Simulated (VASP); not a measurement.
Input of a VASP 6.6.1 run:

INCAR

```
ALGO = Normal ; EDIFF = 1E-6
ENCUT = 600 ; GGA = PE
GGA_COMPAT = F ; ISIF = 2
ISMEAR = 0 ; LASPH = T
LCHARG = T ; LELF = T
LMAXMIX = 6 ; LREAL = F
LVHAR = T ; LWAVE = F
NBANDS = 30 ; NELM = 200
PREC = Accurate ; SIGMA = 0.1
```

KPOINTS

```
k-points
0
Gamma
  6 6 4
```

Contents of POSCAR:

```
Tm3ZrO
1.0
    5.0416374000      0.0000000000      0.0000000000
   -2.5208187000      4.3661860700      0.0000000000
    0.0000000000      0.0000000000      4.7342292200
Tm Zr O
3 1 1
Direct
    0.5000000000      0.0000000000      0.5000000000
    0.0000000000      0.5000000000      0.5000000000
    0.5000000000      0.5000000000      0.5000000000
    0.0000000000      0.0000000000      0.5000000000
    0.0000000000      0.0000000000      0.0000000000
```

Potentials or basis: VASP PAW PBE potentials, release 64 (Tm_3, Zr_sv, O), 4f in core.

The run is started by

```console
$ cat potpaw_PBE.64/Tm_3/POTCAR potpaw_PBE.64/Zr_sv/POTCAR potpaw_PBE.64/O/POTCAR > POTCAR
$ mpirun -np 1 vasp_std > vasp.out
```

Task: What does it give for the pressure?

Result: 38.2 GPa.

Task: Predict the band gap on the k mesh.

Result: Zero (an odd number of electrons rules out a gap without spin polarisation).

Stress tensor (GPa, compression positive):
```
 65.53   0.00   0.00
  0.00  65.53   0.00
  0.00   0.00 -16.38
```

Caveat: the stress differs along the axes, from -16 to 66 GPa; spin-orbit coupling is left out, which moves the levels of the heavy elements; the 4f electrons are frozen in the core, so they carry no moment and show no levels; the run has no spin polarisation. Spin polarisation is off, so any magnetic state and its effect on volume and gap are missing.

Cost: the PBE single point behind this (5 atoms in its input) needed 92 s on one MPI rank of Intel Xeon Platinum 8175M (Skylake/Cascade Lake). The host was shared, so the time is rough.
